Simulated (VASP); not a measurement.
Wanted: the native input for a VASP 6.6.1 run.

* Task: relaxation of cell and atoms
* Functional: PBE
* Potentials or basis: VASP PAW PBE potentials, release 64 (Al, B, Sb)
* Cutoff: 500 eV
* k mesh: 4 × 4 × 3
* Occupations: gaussian, width 0.2 eV
* Spin: no spin polarisation
* Dipole correction: no
* Further INCAR settings: ALGO = Normal; EDIFF = 1e-07; IBRION = 2; EDIFFG = -0.08; NSW = 36; ISIF = 3

The structure of Al4B3Sb lies in POSCAR:

```
Al4B3Sb
1.0
    5.2256075400      0.0000000000      0.0000000000
   -2.6128037700      4.5255088800      0.0000000000
    0.0000000000      0.0000000000      5.4391959400
Al B Sb
4 3 1
Direct
    0.3333333300      0.6666666700      0.5000000000
    0.6666666700      0.3333333300      0.5000000000
    0.3333333300      0.6666666700      0.0000000000
    0.6666666700      0.3333333300      0.0000000000
    0.6812196200      0.0000000000      0.0000000000
    0.0000000000      0.6812196200      0.0000000000
    0.3187803800      0.3187803800      0.0000000000
    0.0000000000      0.0000000000      0.0000000000
```

The cell was generated, and may not be a known phase.

The input as run:

INCAR

```
PREC = Accurate ; ENCUT = 500
EDIFF = 1E-7 ; ISMEAR = 0
SIGMA = 0.2 ; LREAL = F
LASPH = T ; NELM = 120
ALGO = Normal ; ISIF = 3
LWAVE = F ; LCHARG = F
GGA = PE ; IBRION = 2
NSW = 36 ; EDIFFG = -0.08
GGA_COMPAT = F ; NELMIN = 4
```

KPOINTS

```
regular mesh
0
Gamma
  4 4 3
```

Potentials or basis: VASP PAW PBE potentials, release 64 (Al, B, Sb).

Run with:

```sh
$ cat potpaw_PBE.64/Al/POTCAR potpaw_PBE.64/B/POTCAR potpaw_PBE.64/Sb/POTCAR > POTCAR
$ mpirun -np 1 vasp_std > vasp.out
```

Results of the run:

```
Relaxed volume                        : 22.66 Å³/atom
Relaxed cell                          : a = 6.417 Å, b = 6.417 Å, c = 5.084 Å, α = 90.00°, β = 90.00°, γ = 120.00°
Space group after relaxing (to 0.1 Å) : P-62m (No. 189)
Energy gained by relaxing             : 1924.0 meV/atom
Ionic steps                           : 13
Pressure after relaxing               : -0.1 GPa
Largest force after relaxing          : 0.005 eV/Å
Band gap on the k mesh                : zero (bands 13 and 14 overlap by 1.12 eV)
```

Caveat: the k points lie up to 0.41 Å⁻¹ apart in the final cell, too coarse for converged energies and pressures of a metal; the volume moved by over 15 % at a fixed basis, so the end points are rough; spin-orbit coupling is left out, which moves the levels of the heavy elements.

Wall time 4.5 min on 1 thread of Intel Xeon 8481C (shared host), peak memory 0.25 GiB.
